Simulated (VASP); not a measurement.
# SiPdRu5 (P4/mmm) in VASP: further runs

The runs below take SiPdRu5 through single point, with PBE.

All numbers are computed with VASP 6.6.1; they aren't measurements. Logs are shortened: lines on timing, memory, paths and dates and some standing lists are left out, and cuts for length are marked.

### Step 1. The cell of the first run

The structure is tetragonal, space group P4/mmm (No. 123). The conventional cell has a = 3.933 Å, b = 3.933 Å, c = 6.523 Å, α = 90.00°, β = 90.00°, γ = 90.00°. Within 3.3 Å of Si (site symmetry 4/mmm) lie 8 Ru at 2.42 Å and 2 Pd at 3.26 Å. Ru (site symmetry 4/mmm) has 8 Ru at 2.70 Å and 4 Pd at 2.78 Å within 3.6 Å. Within 3.2 Å of Ru (site symmetry 2mm) lie 2 Si at 2.42 Å and 7 Ru at 2.70 to 2.82 Å and 2 Pd at 2.70 Å. Pd (site symmetry 4/mmm) has 12 Ru at 2.70 to 2.78 Å and 2 Si at 3.26 Å within 3.6 Å.

The cell was generated, and may not be a known phase.

### Step 2. Single point, PBE

INCAR

```
PREC     = Accurate       # precision mode
ENCUT    = 500            # plane-wave cutoff, eV
EDIFF    = 1E-6           # SCF threshold, eV
ISMEAR   = 0              # smearing method
SIGMA    = 0.2            # smearing width, eV
LREAL    = False          # projectors in reciprocal space
LASPH    = True           # aspherical terms in the spheres
NELM     = 120            # most SCF steps
ALGO     = Normal         # electronic algorithm
ISIF     = 2              # what is computed and relaxed
LWAVE    = False          # write WAVECAR
LCHARG   = True           # write CHGCAR
GGA      = PE             # functional
LELF     = True           # ELF
LVHAR    = True         
NBANDS   = 51             # bands
GGA_COMPAT= False
```

KPOINTS

```
Automatic mesh
0
Gamma
  4 4 3
```

POSCAR

```
SiPdRu5
1.0
    3.9333548721      0.0000000000      0.0000000000
    0.0000000000      3.9333548721      0.0000000000
    0.0000000000      0.0000000000      6.5230399181
Si Ru Pd
1 5 1
Direct
    0.0000000000      0.0000000000      0.5000000000
    0.5000000000      0.5000000000      0.0000000000
    0.5000000000      0.0000000000      0.2842204790
    0.0000000000      0.5000000000      0.2842204790
    0.5000000000      0.0000000000      0.7157795210
    0.0000000000      0.5000000000      0.7157795210
    0.0000000000      0.0000000000      0.0000000000
```

Potentials or basis: VASP PAW PBE potentials, release 64 (Si, Ru_pv, Pd).

Launch:

```bash
cat potpaw_PBE.64/Si/POTCAR potpaw_PBE.64/Ru_pv/POTCAR potpaw_PBE.64/Pd/POTCAR > POTCAR
mpirun -np 1 vasp_std > vasp.out
```

OUTCAR:

```text
PREC = Accurate
   ENCUT = 500
   EDIFF = 1E-6
   ISMEAR = 0
   LREAL = False
   LASPH = True
   NELM = 120
   ISIF = 2
   GGA = PE

 ion  position               nearest neighbor table
   1  0.000  0.000  0.500-   3 2.42   4 2.42   5 2.42   6 2.42   4 2.42   6 2.42   3 2.42   5 2.42
                             7 3.26   7 3.26
   2  0.500  0.500  0.000-   3 2.70   4 2.70   5 2.70   6 2.70   3 2.70   5 2.70   4 2.70   6 2.70
                             7 2.78   7 2.78   7 2.78   7 2.78
   3  0.500  0.000  0.284-   1 2.42   1 2.42   7 2.70   2 2.70   2 2.70   7 2.70   4 2.78   4 2.78
                             4 2.78   4 2.78   5 2.82
   4  0.000  0.500  0.284-   1 2.42   1 2.42   7 2.70   2 2.70   7 2.70   2 2.70   3 2.78   3 2.78
                             3 2.78   3 2.78   6 2.82
   5  0.500  0.000  0.716-   1 2.42   1 2.42   7 2.70   2 2.70   2 2.70   7 2.70   6 2.78   6 2.78
                             6 2.78   6 2.78   3 2.82
   6  0.000  0.500  0.716-   1 2.42   1 2.42   7 2.70   2 2.70   7 2.70   2 2.70   5 2.78   5 2.78
                             5 2.78   5 2.78   4 2.82
   7  0.000  0.000  0.000-   3 2.70   4 2.70   5 2.70   6 2.70   4 2.70   6 2.70   3 2.70   5 2.70
                             2 2.78   2 2.78   2 2.78   2 2.78   1 3.26   1 3.26

  LATTYP: Found a simple tetragonal cell.
 ALAT       =     3.9333548721
 C/A-ratio  =     1.6583908979

  Lattice vectors:

 A1 = (   3.9333548721,   0.0000000000,   0.0000000000)
 A2 = (   0.0000000000,   3.9333548721,   0.0000000000)
 A3 = (   0.0000000000,   0.0000000000,   6.5230399181)

Analysis of symmetry for initial positions (statically):
=====================================================================
 Subroutine PRICEL returns:
 Original cell was already a primitive cell.

 Routine SETGRP: Setting up the symmetry group for a
 simple tetragonal supercell.

 Subroutine GETGRP returns: Found 16 space group operations
 (whereof 16 operations were pure point group operations)
 out of a pool of 16 trial point group operations.

The static configuration has the point symmetry D_4h.

Analysis of symmetry for dynamics (positions and initial velocities):
=====================================================================
 Subroutine PRICEL returns:
 Original cell was already a primitive cell.

 Routine SETGRP: Setting up the symmetry group for a
 simple tetragonal supercell.

 Subroutine GETGRP returns: Found 16 space group operations
 (whereof 16 operations were pure point group operations)
 out of a pool of 16 trial point group operations.

The dynamic configuration has the point symmetry D_4h.

 Subroutine INISYM returns: Found 16 space group operations
 (whereof 16 operations are pure point group operations),
 and found     1 'primitive' translations

----------------------------------------------------------------------------------------

                                     Primitive cell

  volume of cell :     100.9198

  direct lattice vectors                    reciprocal lattice vectors
     3.933354872  0.000000000  0.000000000     0.254235896  0.000000000  0.000000000
     0.000000000  3.933354872  0.000000000     0.000000000  0.254235896  0.000000000
     0.000000000  0.000000000  6.523039918     0.000000000  0.000000000  0.153302756

  length of vectors
     3.933354872  3.933354872  6.523039918     0.254235896  0.254235896  0.153302756

  position of ions in fractional coordinates (direct lattice)
     0.000000000  0.000000000  0.500000000
     0.500000000  0.500000000  0.000000000
     0.500000000  0.000000000  0.284220479
     0.000000000  0.500000000  0.284220479
     0.500000000  0.000000000  0.715779521
     0.000000000  0.500000000  0.715779521
     0.000000000  0.000000000  0.000000000

  ion indices of the primitive-cell ions
   primitive index   ion index
                 1           1
                 2           2
                 3           3
                 4           4
                 5           5
                 6           6
                 7           7

----------------------------------------------------------------------------------------

 KPOINTS: Automatic mesh

Automatic generation of k-mesh.
 Grid dimensions read from file:
 generate k-points for:    4    4    3

 Generating k-lattice:

  Cartesian coordinates                     Fractional coordinates (reciprocal lattice)
     0.063558974  0.000000000  0.000000000     0.250000000  0.000000000  0.000000000
     0.000000000  0.063558974  0.000000000     0.000000000  0.250000000  0.000000000
     0.000000000  0.000000000  0.051100919     0.000000000  0.000000000  0.333333333

  Length of vectors
     0.063558974  0.063558974  0.051100919

  Shift w.r.t. Gamma in fractional coordinates (k-lattice)
     0.000000000  0.000000000  0.000000000

 Subroutine IBZKPT returns following result:
 ===========================================

 Found     12 irreducible k-points:

[... 32 lines left out ...]
   EDIFF  = 0.1E-05   stopping-criterion for ELM
   LREAL  =      F    real-space projection
   EDIFFG = 0.1E-04   stopping-criterion for IOM
   NSW    =      0    number of steps for IOM
   IBRION =     -1    ionic relax: 0-MD 1-quasi-New 2-CG
   NFREE  =      0    steps in history (QN), initial steepest desc. (CG)
   ISIF   =      2    stress and relaxation
   ISYM   =      2    0-nonsym 1-usesym 2-fastsym
   POTIM  = 0.5000    time-step for ionic-motion
   TEBEG  =    0.0;   TEEND  =   0.0 temperature during run
   PSTRESS=    0.0 pullay stress
   NELECT =      84.0000    total number of electrons
   NUPDOWN=      -1.0000    fix difference up-down
   EMIN   =  10.00;   EMAX   =-10.00  energy-range for DOS
   EFERMI =   0.00;   METHOD = LEGACY
   ISMEAR =     0;   SIGMA  =   0.20  broadening in eV -4-tet -1-fermi 0-gaus
   EFERMI_NEDOS =   21; number of points for ismear=-14 and -15
   IALGO  =     38    algorithm
   IMIX   =      4    mixing-type and parameters
     AMIX     =   0.40;   BMIX     =  1.00
     AMIX_MAG =   1.60;   BMIX_MAG =  1.00
  volume/ion in A,a.u.               =      14.42        97.29
  Fermi-wavevector in a.u.,A,eV,Ry     =   1.539959  2.910101 32.265859  2.371474
  Thomas-Fermi vector in A             =   2.646114
   LORBIT       =      0    0 simple, 1 ext, 2 COOP (PROOUT), +10 PAW based schemes
   GGA     = PE    functional components
   LHFCALC =     F    Hartree Fock is set to
   AEXX    =    0.0000 exact exchange contribution
   IVDW    =     0    specifies the selected vdW correction
   LEPSILON=     F    determine dielectric tensor
   LRPA    =     F    only Hartree local field effects (RPA)
 non-spin polarized calculation
 Gauss-broadening in eV      SIGMA  =   0.20
  energy-cutoff  :      500.00
  volume of cell :      100.92
 maximum number of plane-waves:      2578
 NGX is ok and might be reduce to    30
   NGX = 15   NGY = 15   NGZ = 23

 number of electron      83.9999968 magnetization

 Free energy of the ion-electron system (eV)
  ---------------------------------------------------
  ext. energy  EPLUGINS =         0.00000000
  ---------------------------------------------------
  free energy    TOTEN  =       -56.31820739 eV

  energy without entropy =      -56.16355095  energy(sigma->0) =      -56.24087917

 E-fermi :  11.1771     XC(G=0): -13.2279

 val. band max:       11.1235240437   @ k =   0.5000   0.5000   0.0000
 cond. band min:      11.1936805464   @ k =   0.2500   0.0000   0.0000
 fundamental gap:      0.0701565027
 Fermi energy:        11.1771142545

 k-point     1 :       0.0000    0.0000    0.0000
  band No.  band energies     occupation
      1     -32.0056      2.00000
      2     -31.8880      2.00000
      3     -31.8880      2.00000
      4     -31.5935      2.00000
      5     -31.5784      2.00000
      6     -31.5784      2.00000
[... 43 lines left out ...]
     50      13.1057      0.00000
     51      16.7503      0.00000

 k-point     2 :       0.2500    0.0000    0.0000
  band No.  band energies     occupation
      1     -32.0164      2.00000
      2     -31.9033      2.00000
      3     -31.8773      2.00000
      4     -31.5714      2.00000
      5     -31.5367      2.00000
      6     -31.5297      2.00000
[... 532 lines left out ...]
 k-point    12 :       0.5000    0.5000    0.3333
  band No.  band energies     occupation
      1     -32.0852      2.00000
      2     -31.8941      2.00000
      3     -31.8941      2.00000
      4     -31.6975      2.00000
      5     -31.6706      2.00000
      6     -31.5769      2.00000
[... 43 lines left out ...]
     50      13.6725      0.00000
     51      14.1632      0.00000

------------------------ aborting loop because EDIFF is reached ----------------------------------------

  FORCE on cell =-STRESS in cart. coord.  units (eV):
  Direction    XX          YY          ZZ          XY          YZ          ZX
  --------------------------------------------------------------------------------------
  -------------------------------------------------------------------------------------
  Total       -0.0379030     -0.0379030      0.0158888      0.0000000      0.0000000      0.0000000
  in kB       -0.6017385     -0.6017385      0.2522471      0.0000000      0.0000000      0.0000000
  external PRESSURE =      -0.3170767 kB  Pullay stress =       0.0000000 kB

 VOLUME and BASIS-vectors are now :
 -----------------------------------------------------------------------------
  energy-cutoff  :      500.00
  volume of cell :      100.92
      direct lattice vectors                 reciprocal lattice vectors
     3.933354872  0.000000000  0.000000000     0.254235896  0.000000000  0.000000000
     0.000000000  3.933354872  0.000000000     0.000000000  0.254235896  0.000000000
     0.000000000  0.000000000  6.523039918     0.000000000  0.000000000  0.153302756

 POSITION                                       TOTAL-FORCE (eV/Angst)
 -----------------------------------------------------------------------------------
      0.00000      0.00000      3.26152         0.000000      0.000000      0.000000
      1.96668      1.96668      0.00000         0.000000      0.000000      0.000000
      1.96668      0.00000      1.85398         0.000000      0.000000     -0.011011
      0.00000      1.96668      1.85398         0.000000     -0.000000     -0.011011
      1.96668      0.00000      4.66906        -0.000000      0.000000      0.011011
      0.00000      1.96668      4.66906        -0.000000     -0.000000      0.011011
      0.00000      0.00000      0.00000         0.000000      0.000000      0.000000
 -----------------------------------------------------------------------------------
    total drift:                                0.000000      0.000000     -0.000000

  FREE ENERGIE OF THE ION-ELECTRON SYSTEM (eV)
  ---------------------------------------------------
  free  energy   TOTEN  =       -56.3182073948 eV

  energy  without entropy=      -56.1635509467  energy(sigma->0) =      -56.24087917
```

Run time: 75 s. Hardware: 1 thread of Intel Xeon 8481C, shared host; peak memory 0.22 GiB.

What came out:

```
Free energy            : -56.3182 eV
Pressure               : 0.0 GPa
Largest force          : 0.011 eV/Å
Band gap on the k mesh : zero (bands 42 and 43 overlap by 1.29 eV)
```

Forces in eV/Å, atoms in the order of the input:
```
Si   0.000  0.000  0.000
Ru   0.000  0.000  0.000
Ru   0.000  0.000 -0.011
Ru   0.000  0.000 -0.011
Ru   0.000  0.000  0.011
Ru   0.000  0.000  0.011
Pd   0.000  0.000  0.000
```

Caveat: the k points lie up to 0.40 Å⁻¹ apart, too coarse for converged energies and pressures of a metal.

### Step 3. Single point, PBE

This run uses another cell than the first one, of 19.40 Å³/atom.

INCAR

```
SYSTEM = SiPdRu5
PREC = Accurate
ENCUT = 500
EDIFF = 1E-6
ISMEAR = 0
SIGMA = 0.2
LREAL = .FALSE.
LASPH = .TRUE.
NELM = 120
ALGO = Normal
ISIF = 2
LWAVE = .FALSE.
LCHARG = .TRUE.
GGA = PE
LELF = .TRUE.
LVHAR = .TRUE.
NBANDS = 51
GGA_COMPAT = .FALSE.
```

KPOINTS

```
Automatic mesh
0
G
  3 3 4
  0 0 0
```

POSCAR

```
SiPdRu5
1.0
    5.5629518505      0.0000000000      0.0000000000
    0.0000000000      5.5629518505      0.0000000000
    0.0000000000      0.0000000000      4.3875278671
Si Ru Pd
1 5 1
Direct
    0.5000000000      0.5000000000      0.5000000000
    0.2090064919      0.2090064919      0.5000000000
    0.7909935081      0.7909935081      0.5000000000
    0.7909935081      0.2090064919      0.5000000000
    0.2090064919      0.7909935081      0.5000000000
    0.5000000000      0.5000000000      0.0000000000
    0.0000000000      0.0000000000      0.0000000000
```

Potentials or basis: VASP PAW PBE potentials, release 64 (Si, Ru_pv, Pd).

Launch:

```bash
cat potpaw_PBE.64/Si/POTCAR potpaw_PBE.64/Ru_pv/POTCAR potpaw_PBE.64/Pd/POTCAR > POTCAR
mpirun -np 1 vasp_std > vasp.out
```

Run time: 58 s. Hardware: 1 thread of Intel Xeon (Emerald Rapids), shared host; peak memory 0.24 GiB.

Results (log left out):

- Free energy: -49.3634 eV
- Pressure: 0.3 GPa
- Largest force: 0.061 eV/Å
- Band gap on the k mesh: zero (bands 42 and 43 overlap by 0.65 eV)

Forces in eV/Å, atoms in the order of the input:
```
Si   0.000  0.000  0.000
Ru   0.043  0.043  0.000
Ru  -0.043 -0.043  0.000
Ru  -0.043  0.043  0.000
Ru   0.043 -0.043  0.000
Ru   0.000  0.000  0.000
Pd   0.000  0.000  0.000
```

Stress tensor (GPa, compression positive):
```
0.50 0.00 0.00
0.00 0.50 0.00
0.00 0.00 0.01
```

Levels at points of the mesh, in eV from the Fermi level:
| k point | band 39 | band 40 | band 41 | band 42 | band 43 | band 44 | band 45 | band 46 |
| --- | --- | --- | --- | --- | --- | --- | --- | --- |
| (0.00, 0.00, 0.00) | -0.58 | 0.11 | 0.29 | 0.33 | 0.39 | 0.68 | 0.71 | 0.71 |
| (0.00, 0.00, 0.50) | -0.34 | -0.34 | -0.34 | -0.10 | 0.55 | 0.66 | 0.94 | 1.07 |

Caveat: the k points lie up to 0.38 Å⁻¹ apart, too coarse for converged energies and pressures of a metal.

### Step 4. Single point, PBE

This run uses another cell than the first one, of 14.96 Å³/atom.

INCAR

```
  PREC = Accurate
  ENCUT = 500
  EDIFF = 1E-6
  ISMEAR = 0
  SIGMA = 0.2
  LREAL = F
  LASPH = T
  NELM = 120
  ALGO = Normal
  ISIF = 2
  LWAVE = F
  LCHARG = T
  GGA = PE
  LELF = T
  LVHAR = T
  NBANDS = 51
  GGA_COMPAT = F
```

KPOINTS

```
regular mesh
0
Gamma
  4 4 3
```

POSCAR

```
SiPdRu5
1.0
    3.6793162062      0.0000000000      0.0000000000
    0.0000000000      3.6793162062      0.0000000000
    0.0000000000      0.0000000000      7.7350781440
Si Ru Pd
1 5 1
Direct
    0.0000000000      0.0000000000      0.0000000000
    0.0000000000      0.5000000000      0.2518911635
    0.0000000000      0.5000000000      0.7481088365
    0.5000000000      0.0000000000      0.2518911635
    0.5000000000      0.0000000000      0.7481088365
    0.5000000000      0.5000000000      0.0000000000
    0.0000000000      0.0000000000      0.5000000000
```

Launch:

```bash
cat potpaw_PBE.64/Si/POTCAR potpaw_PBE.64/Ru_pv/POTCAR potpaw_PBE.64/Pd/POTCAR > POTCAR
mpirun -np 1 vasp_std > vasp.out
```

Run time: 1.8 min. Hardware: 1 thread of Intel Xeon (Emerald Rapids), shared host; peak memory 0.22 GiB.

The run converged. Its results:

```
Free energy            : -54.7681 eV
Pressure               : -0.3 GPa
Largest force          : 0.019 eV/Å
Band gap on the k mesh : zero (bands 42 and 43 overlap by 1.73 eV)
```

Forces in eV/Å, atoms in the order of the input:
```
Si   0.000  0.000  0.000
Ru   0.000  0.000  0.019
Ru   0.000  0.000 -0.019
Ru   0.000  0.000  0.019
Ru   0.000  0.000 -0.019
Ru   0.000  0.000  0.000
Pd   0.000  0.000  0.000
```

Levels at points of the mesh, in eV from the Fermi level:
```tsv
k point	band 38	band 39	band 40	band 41	band 42	band 43	band 44	band 45	band 46	band 47
(0.00, 0.00, 0.00)	-0.31	-0.19	0.12	0.12	1.06	1.06	1.18	1.20	1.42	1.56
(0.50, 0.00, 0.00)	-1.30	-1.13	-1.10	-0.96	-0.84	-0.62	-0.60	-0.44	0.13	1.26
(0.50, 0.50, 0.00)	-0.67	-0.56	-0.56	0.08	0.08	0.12	0.14	0.29	0.59	1.05
```

Caveat: the k points lie up to 0.43 Å⁻¹ apart, too coarse for converged energies and pressures of a metal.

### Step 5. Single point, PBE

This run uses another cell than the first one, of 14.94 Å³/atom.

INCAR

```
SYSTEM = SiPdRu5
ALGO = Normal
EDIFF = 1E-6
ENCUT = 500
GGA = PE
GGA_COMPAT = .False.
ISIF = 2
ISMEAR = 0
LASPH = .True.
LCHARG = .False.
LREAL = .False.
LWAVE = .False.
NBANDS = 51
NELM = 120
PREC = Accurate
SIGMA = 0.2
```

KPOINTS

```
k-points
0
Gamma
  4 4 3
  0 0 0
```

POSCAR

```
SiPdRu5
1.0
    3.6770432646      0.0000000000      0.0000000000
    0.0000000000      3.6770432646      0.0000000000
    0.0000000000      0.0000000000      7.7327153429
Si Ru Pd
1 5 1
Direct
    0.0000000000      0.0000000000      0.0000000000
    0.0000000000      0.5000000000      0.7479810266
    0.5000000000      0.0000000000      0.7479810266
    0.0000000000      0.5000000000      0.2520189734
    0.5000000000      0.0000000000      0.2520189734
    0.5000000000      0.5000000000      0.0000000000
    0.0000000000      0.0000000000      0.5000000000
```

Launch:

```bash
cat potpaw_PBE.64/Si/POTCAR potpaw_PBE.64/Ru_pv/POTCAR potpaw_PBE.64/Pd/POTCAR > POTCAR
mpirun -np 1 vasp_std > vasp.out
```

Wall time 82 s (1 thread of Intel Xeon 8481C, shared host); peak memory 0.22 GiB.

It converged, with:

```
Free energy            : -54.7682 eV
Pressure               : 0.0 GPa
Largest force          : 0.016 eV/Å
Band gap on the k mesh : zero (bands 42 and 43 overlap by 1.74 eV)
```

Forces in eV/Å, atoms in the order of the input:
```
Si   0.000  0.000  0.000
Ru   0.000  0.000 -0.016
Ru   0.000  0.000 -0.016
Ru   0.000  0.000  0.016
Ru   0.000  0.000  0.016
Ru   0.000  0.000  0.000
Pd   0.000  0.000  0.000
```

Stress tensor (GPa, compression positive):
```
 0.02  0.00  0.00
 0.00  0.02  0.00
 0.00  0.00 -0.06
```

Levels at points of the mesh, in eV from the Fermi level:
```tsv
k point	band 40	band 41	band 42	band 43	band 44	band 45
(0.00, 0.00, 0.00)	0.12	0.12	1.06	1.06	1.19	1.21
(0.50, 0.00, 0.00)	-1.10	-0.96	-0.85	-0.62	-0.60	-0.44
(0.50, 0.50, 0.00)	-0.56	0.08	0.08	0.12	0.15	0.30
```

Caveat: the k points lie up to 0.43 Å⁻¹ apart, too coarse for converged energies and pressures of a metal.

### Step 6. Overview

| cell | k mesh | gap on the mesh (eV) | pressure (GPa) | largest force (eV/Å) |
| --- | --- | --- | --- | --- |
| a = 3.933, b = 3.933, c = 6.523 Å, 7 atoms, atomic positions A | 4 × 4 × 3 | none | 0.0 | 0.01 |
| a = 5.563, b = 5.563, c = 4.388 Å, 7 atoms, atomic positions B | 3 × 3 × 4 | none | 0.3 | 0.06 |
| a = 3.679, b = 3.679, c = 7.735 Å, 7 atoms, atomic positions C | 4 × 4 × 3 | none | -0.3 | 0.02 |
| a = 3.677, b = 3.677, c = 7.733 Å, 7 atoms, atomic positions D | 4 × 4 × 3 | none | 0.0 | 0.02 |

Alike in all rows: task single point; level PBE; potentials or basis VASP PAW PBE potentials, release 64 (Si, Ru_pv, Pd); no spin polarisation; cutoff (eV) 500; smearing gaussian 0.2 eV.

Caveats: all runs use coarse meshes.

Total energies depend on the potentials used, so only differences within one code and one set of settings carry meaning.

The gap in the log of VASP goes by the Fermi energy; the results here count the filled bands.